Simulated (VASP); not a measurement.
# ZrB2 (P6/mmm) in VASP: electric field gradients with PBE

Aim: the electric field gradients of ZrB2 with PBE.

Program: VASP 6.6.1. These are calculated values, not measurements. Logs are shortened: lines on timing, memory, paths and dates and some standing lists are left out, and cuts for length are marked.

## Step 1: The cell of the first run

Symmetry: P6/mmm, No. 191, hexagonal system. Conventional cell: a = 3.172 Å, b = 3.172 Å, c = 3.542 Å, α = 90.00°, β = 90.00°, γ = 120.00°. Zr (site symmetry 6/mmm) has 12 B at 2.55 Å and 6 Zr at 3.17 Å within 3.4 Å. B (site symmetry -6m2) has 3 B at 1.83 Å within 2.4 Å.

## Step 2: Electric field gradients, PBE

INCAR

```
SYSTEM = ZrB2
PREC     = Accurate       ! precision mode
ENCUT    = 420            ! plane-wave cutoff, eV
EDIFF    = 1E-8           ! SCF threshold, eV
ISMEAR   = -1             ! smearing method
SIGMA    = 0.15           ! smearing width, eV
LREAL    = .False.        ! projectors in reciprocal space
LASPH    = .True.         ! aspherical terms in the spheres
NELM     = 120            ! most SCF steps
ALGO     = Normal         ! electronic algorithm
ISIF     = 2              ! what is computed and relaxed
LWAVE    = .False.        ! write WAVECAR
LCHARG   = .False.        ! write CHGCAR
GGA      = PE             ! functional
LEFG     = .True.       
NBANDS   = 16             ! bands
GGA_COMPAT= .False.
```

KPOINTS

```
regular mesh
0
Gamma
  18 18 12
  0 0 0
```

POSCAR

```
ZrB2
1.0
    3.1716141221      0.0000000000      0.0000000000
   -1.5858070610      2.7466984007      0.0000000000
    0.0000000000      0.0000000000      3.5419190140
Zr B
1 2
Direct
    0.0000000000      0.0000000000      0.0000000000
    0.3333333333      0.6666666667      0.5000000000
    0.6666666667      0.3333333333      0.5000000000
```

Potentials or basis: VASP PAW PBE potentials, release 64 (Zr_sv, B).

On the command line:

```sh
cat potpaw_PBE.64/Zr_sv/POTCAR potpaw_PBE.64/B/POTCAR > POTCAR
mpirun -np 1 vasp_std > vasp.out
```

OUTCAR:

```text
SYSTEM = ZrB2
   PREC = Accurate
   ENCUT = 420
   EDIFF = 1E-8
   ISMEAR = -1
   LREAL = .False.
   LASPH = .True.
   NELM = 120
   ISIF = 2
   GGA = PE

 ion  position               nearest neighbor table
   1  0.000  0.000  0.000-   2 2.55   3 2.55   2 2.55   3 2.55   2 2.55   2 2.55   3 2.55   3 2.55
                             3 2.55   3 2.55   2 2.55   2 2.55
   2  0.333  0.667  0.500-   3 1.83   3 1.83   3 1.83   1 2.55   1 2.55   1 2.55   1 2.55   1 2.55
                             1 2.55
   3  0.667  0.333  0.500-   2 1.83   2 1.83   2 1.83   1 2.55   1 2.55   1 2.55   1 2.55   1 2.55
                             1 2.55

  LATTYP: Found a hexagonal cell.
 ALAT       =     3.1716141221
 C/A-ratio  =     1.1167559727

  Lattice vectors:

 A1 = (   3.1716141221,   0.0000000000,   0.0000000000)
 A2 = (  -1.5858070610,   2.7466984007,   0.0000000000)
 A3 = (   0.0000000000,   0.0000000000,   3.5419190140)

Analysis of symmetry for initial positions (statically):
=====================================================================
 Subroutine PRICEL returns:
 Original cell was already a primitive cell.

 Routine SETGRP: Setting up the symmetry group for a
 hexagonal supercell.

 Subroutine GETGRP returns: Found 24 space group operations
 (whereof 24 operations were pure point group operations)
 out of a pool of 24 trial point group operations.

The static configuration has the point symmetry D_6h.

Analysis of symmetry for dynamics (positions and initial velocities):
=====================================================================
 Subroutine PRICEL returns:
 Original cell was already a primitive cell.

 Routine SETGRP: Setting up the symmetry group for a
 hexagonal supercell.

 Subroutine GETGRP returns: Found 24 space group operations
 (whereof 24 operations were pure point group operations)
 out of a pool of 24 trial point group operations.

The dynamic configuration has the point symmetry D_6h.

 Subroutine INISYM returns: Found 24 space group operations
 (whereof 24 operations are pure point group operations),
 and found     1 'primitive' translations

----------------------------------------------------------------------------------------

                                     Primitive cell

  volume of cell :      30.8553

  direct lattice vectors                    reciprocal lattice vectors
     3.171614122  0.000000000  0.000000000     0.315296868  0.182036732  0.000000000
    -1.585807061  2.746698401  0.000000000     0.000000000  0.364073464  0.000000000
     0.000000000  0.000000000  3.541919014     0.000000000  0.000000000  0.282332825

  length of vectors
     3.171614122  3.171614122  3.541919014     0.364073464  0.364073464  0.282332825

  position of ions in fractional coordinates (direct lattice)
     0.000000000  0.000000000  0.000000000
     0.333333333  0.666666667  0.500000000
     0.666666667  0.333333333  0.500000000

  ion indices of the primitive-cell ions
   primitive index   ion index
                 1           1
                 2           2
                 3           3

----------------------------------------------------------------------------------------

 KPOINTS: regular mesh

Automatic generation of k-mesh.
 Grid dimensions read from file:
 generate k-points for:   18   18   12

 Generating k-lattice:

  Cartesian coordinates                     Fractional coordinates (reciprocal lattice)
     0.017516493  0.010113152  0.000000000     0.055555556 -0.000000000  0.000000000
     0.000000000  0.020226304  0.000000000     0.000000000  0.055555556  0.000000000
     0.000000000  0.000000000  0.023527735     0.000000000  0.000000000  0.083333333

  Length of vectors
     0.020226304  0.020226304  0.023527735

  Shift w.r.t. Gamma in fractional coordinates (k-lattice)
     0.000000000  0.000000000  0.000000000

 Subroutine IBZKPT returns following result:
[... 36 lines left out ...]
   ions per type =               1   2
   NGX,Y,Z   is equivalent  to a cutoff of  12.58, 12.58, 11.26 a.u.
   NGXF,Y,Z  is equivalent  to a cutoff of  25.16, 25.16, 22.53 a.u.
 SYSTEM =  ZrB2
   PREC   = accura    normal or accurate (medium, high low for compatibility)
   ISTART =      0    job   : 0-new  1-cont  2-samecut
   ICHARG =      2    charge: 1-file 2-atom 10-const
   ISPIN  =      1    spin polarized calculation?
   LNONCOLLINEAR =      F non collinear calculations
   LSORBIT =      F    spin-orbit coupling
   LASPH  =      T    aspherical Exc in radial PAW
   ENCUT  =  420.0 eV  30.87 Ry    5.56 a.u.   5.30  5.30  5.92*2*pi/ulx,y,z
   NELM   =    120;   NELMIN=  2; NELMDL= -5     # of ELM steps
   EDIFF  = 0.1E-07   stopping-criterion for ELM
   LREAL  =      F    real-space projection
   EDIFFG = 0.1E-06   stopping-criterion for IOM
   NSW    =      0    number of steps for IOM
   IBRION =     -1    ionic relax: 0-MD 1-quasi-New 2-CG
   NFREE  =      0    steps in history (QN), initial steepest desc. (CG)
   ISIF   =      2    stress and relaxation
   ISYM   =      2    0-nonsym 1-usesym 2-fastsym
   POTIM  = 0.5000    time-step for ionic-motion
   TEBEG  =    0.0;   TEEND  =   0.0 temperature during run
   PSTRESS=    0.0 pullay stress
   NELECT =      18.0000    total number of electrons
   NUPDOWN=      -1.0000    fix difference up-down
   EMIN   =  10.00;   EMAX   =-10.00  energy-range for DOS
   EFERMI =   0.00;   METHOD = LEGACY
   ISMEAR =    -1;   SIGMA  =   0.15  broadening in eV -4-tet -1-fermi 0-gaus
   EFERMI_NEDOS =   21; number of points for ismear=-14 and -15
   IALGO  =     38    algorithm
   IMIX   =      4    mixing-type and parameters
     AMIX     =   0.40;   BMIX     =  1.00
     AMIX_MAG =   1.60;   BMIX_MAG =  1.00
  volume/ion in A,a.u.               =      10.29        69.41
  Fermi-wavevector in a.u.,A,eV,Ry     =   1.367904  2.584964 25.458703  1.871162
  Thomas-Fermi vector in A             =   2.493916
   LORBIT       =      0    0 simple, 1 ext, 2 COOP (PROOUT), +10 PAW based schemes
   GGA     = PE    functional components
   LHFCALC =     F    Hartree Fock is set to
   AEXX    =    0.0000 exact exchange contribution
   IVDW    =     0    specifies the selected vdW correction
   LEPSILON=     F    determine dielectric tensor
   LRPA    =     F    only Hartree local field effects (RPA)
 non-spin polarized calculation
  energy-cutoff  :      420.00
  volume of cell :       30.86
 maximum number of plane-waves:       622
 NGX is ok and might be reduce to    24

 number of electron      18.0000000 magnetization

 Free energy of the ion-electron system (eV)
  ---------------------------------------------------
  ext. energy  EPLUGINS =         0.00000000
  ---------------------------------------------------
  free energy    TOTEN  =       -24.98762553 eV

  energy without entropy =      -24.96587304  energy(sigma->0) =      -24.97674929

 E-fermi :  10.4842     XC(G=0): -12.4263

 val. band max:       10.4709867708   @ k =   0.1111  -0.0000   0.4167
 cond. band min:      10.5503500060   @ k =   0.0000   0.0000   0.2500
 fundamental gap:      0.0793632352
 Fermi energy:        10.4841915935

 k-point     1 :       0.0000    0.0000    0.0000
  band No.  band energies     occupation
      1     -38.1581      2.00000
      2     -16.3441      2.00000
      3     -15.7920      2.00000
      4     -15.7920      2.00000
      5      -2.2291      2.00000
      6       7.8772      2.00000
[... 433 lines left out ...]
      3     -16.1714      2.00000
      4     -16.0685      2.00000
      5       1.1693      2.00000
      6       2.6600      2.00000
[... 8 lines left out ...]
     15      19.1828      0.00000
     16      19.9395      0.00000

 [... further k-points ...]

------------------------ aborting loop because EDIFF is reached ----------------------------------------

  FORCE on cell =-STRESS in cart. coord.  units (eV):
  Direction    XX          YY          ZZ          XY          YZ          ZX
  --------------------------------------------------------------------------------------
  -------------------------------------------------------------------------------------
  Total        0.0290748      0.0290748      0.0441132      0.0000000     -0.0000000      0.0000000
  in kB        1.5097236      1.5097236      2.2906009      0.0000000     -0.0000000      0.0000000
  external PRESSURE =       1.7700160 kB  Pullay stress =       0.0000000 kB

 VOLUME and BASIS-vectors are now :
 -----------------------------------------------------------------------------
  energy-cutoff  :      420.00
  volume of cell :       30.86
      direct lattice vectors                 reciprocal lattice vectors
     3.171614122  0.000000000  0.000000000     0.315296868  0.182036732  0.000000000
    -1.585807061  2.746698401  0.000000000     0.000000000  0.364073464  0.000000000
     0.000000000  0.000000000  3.541919014     0.000000000  0.000000000  0.282332825

 POSITION                                       TOTAL-FORCE (eV/Angst)
 -----------------------------------------------------------------------------------
      0.00000      0.00000      0.00000        -0.000000      0.000000      0.000000
     -0.00000      1.83113      1.77096         0.000000      0.000000      0.000000
      1.58581      0.91557      1.77096        -0.000000      0.000000      0.000000
 -----------------------------------------------------------------------------------
    total drift:                               -0.000000      0.000000      0.000000

  FREE ENERGIE OF THE ION-ELECTRON SYSTEM (eV)
  ---------------------------------------------------
  free  energy   TOTEN  =       -24.9876255346 eV

  energy  without entropy=      -24.9658730420  energy(sigma->0) =      -24.97674929

 Electric field gradients (V/A^2)
---------------------------------------------------------------------
 ion       V_xx      V_yy      V_zz      V_xy      V_xz      V_yz
---------------------------------------------------------------------
   1     -20.807   -20.807    41.615    -0.000    -0.000     0.000
   2      -0.963    -0.963     1.926    -0.000     0.000    -0.000
   3      -0.963    -0.963     1.926    -0.000     0.000    -0.000
---------------------------------------------------------------------

 Electric field gradients after diagonalization (V/A^2)
 (convention: |V_zz| > |V_xx| > |V_yy|)
----------------------------------------------------------------------
 ion       V_xx      V_yy      V_zz     asymmetry (V_yy - V_xx)/ V_zz
----------------------------------------------------------------------
   1     -20.807   -20.807    41.615       0.000
   2      -0.963    -0.963     1.926       0.000
   3      -0.963    -0.963     1.926       0.000
----------------------------------------------------------------------

           NMR quadrupolar parameters

 Cq : quadrupolar parameter    Cq=e*Q*V_zz/h
 eta: asymmetry parameters     (V_yy - V_xx)/ V_zz
 Q  : nuclear electric quadrupole moment in mb (millibarn)
----------------------------------------------------------------------
 ion       Cq(MHz)       eta       Q (mb)
----------------------------------------------------------------------
   1       0.101       0.000       1.000
   2       0.005       0.000       1.000
   3       0.005       0.000       1.000
----------------------------------------------------------------------
```

Wall time 65 s (1 thread of Intel Xeon (Emerald Rapids), shared host); peak memory 0.21 GiB.

What came out:

```
Free energy                             : -24.9876 eV
Pressure                                : 0.2 GPa
Band gap on the k mesh                  : zero (bands 9 and 10 overlap by 1.29 eV)
Largest electric field gradient by atom : Zr +41.6; B +1.9 V/Å²
```

Stress tensor (GPa, compression positive):
```
0.15 0.00 0.00
0.00 0.15 0.00
0.00 0.00 0.23
```

Electric field gradients, principal values (V/Å²):
```tsv
atom	least	middle	greatest (by size)
1 Zr	-20.807	-20.807	41.615
2 B	-0.963	-0.963	1.926
3 B	-0.963	-0.963	1.926
```

Caveat: without QUAD_EFG the Cq values of the log hold for a quadrupole moment of 1 mb, not for the nuclei.

The gap in the log of VASP goes by the Fermi energy; the results here count the filled bands.